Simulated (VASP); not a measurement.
**Hg: relaxation of cell and atoms with PBE**

The system is Hg.

```
Hg
1.0
    -1.64045    1.64045    1.64045
     1.64045   -1.64045    1.64045
     1.64045    1.64045   -1.64045
Hg
1
Cartesian
  0.0000 0.0000 0.0000
```

```
Program                : VASP 6.6.1
Task                   : relaxation of cell and atoms
Functional             : PBE
Potentials or basis    : VASP PAW PBE potentials, release 64 (Hg)
Cutoff                 : 600 eV
k mesh                 : 16 × 16 × 16
Occupations            : fermi-dirac, width 0.05 eV
Spin                   : no spin polarisation
Target pressure        : 40 GPa
Dipole correction      : no
Further INCAR settings : ALGO = Normal; EDIFF = 1e-07; IBRION = 2; EDIFFG = -0.005; NSW = 32; ISIF = 3
```

```
Relaxed volume                                             : 17.79 Å³/atom
Relaxed cell                                               : a = 2.849 Å, b = 2.849 Å, c = 2.849 Å, α = 109.47°, β = 109.47°, γ = 109.47°
Space group after relaxing (to 0.1 Å)                      : Im-3m (No. 229)
Energy change on relaxing (the run minimises the enthalpy) : -34.3 meV/atom
Ionic steps                                                : 3
Pressure after relaxing                                    : 40.0 GPa
Band gap on the k mesh                                     : zero (bands 6 and 7 overlap by 4.29 eV)
```

The path:
| step | energy change (eV) | largest force (eV/Å) | pressure (GPa) | volume (Å³) |
| --- | --- | --- | --- | --- |
| 1 | 0.0000 | 0.0000 | 41.76 | 17.66 |
| 2 | -0.1207 | 0.0000 | 35.53 | 18.16 |
| 3 | -0.0343 | 0.0000 | 39.99 | 17.79 |

Final structure:
```yaml
crystal:
  lattice:
    - [-1.64461, 1.64461, 1.64461]
    - [1.64461, -1.64461, 1.64461]
    - [1.64461, 1.64461, -1.64461]
  atoms:
    - { symbol: Hg, position: [0.00000, 0.00000, 0.00000] }
```

Levels at points of the mesh, in eV from the Fermi level:
```
           k point  band 2  band 3  band 4  band 5  band 6  band 7  band 8  band 9  band 10
(0.00, 0.00, 0.00)   -8.67   -8.67   -8.67   -7.15   -7.15   15.63   15.63   15.63    20.47
(0.50, 0.00, 0.00)   -9.49   -7.26   -7.03   -5.99   -3.03   -0.61   10.59   11.05    17.86
(0.50, 0.50, 0.50)  -10.05   -6.27   -6.27   -6.27    3.67    3.67    3.67    5.56    11.95
```

Run time: 45 s on 1 thread of Intel(R) Xeon(R) Platinum 8275CL CPU @ 3.00GHz (Skylake/Cascade Lake), on a shared host, peak memory 0.16 GiB.

Caveat: the cell is relaxed towards a set pressure, so the run minimises the enthalpy, not the energy; spin-orbit coupling is left out, which moves the levels of the heavy elements.
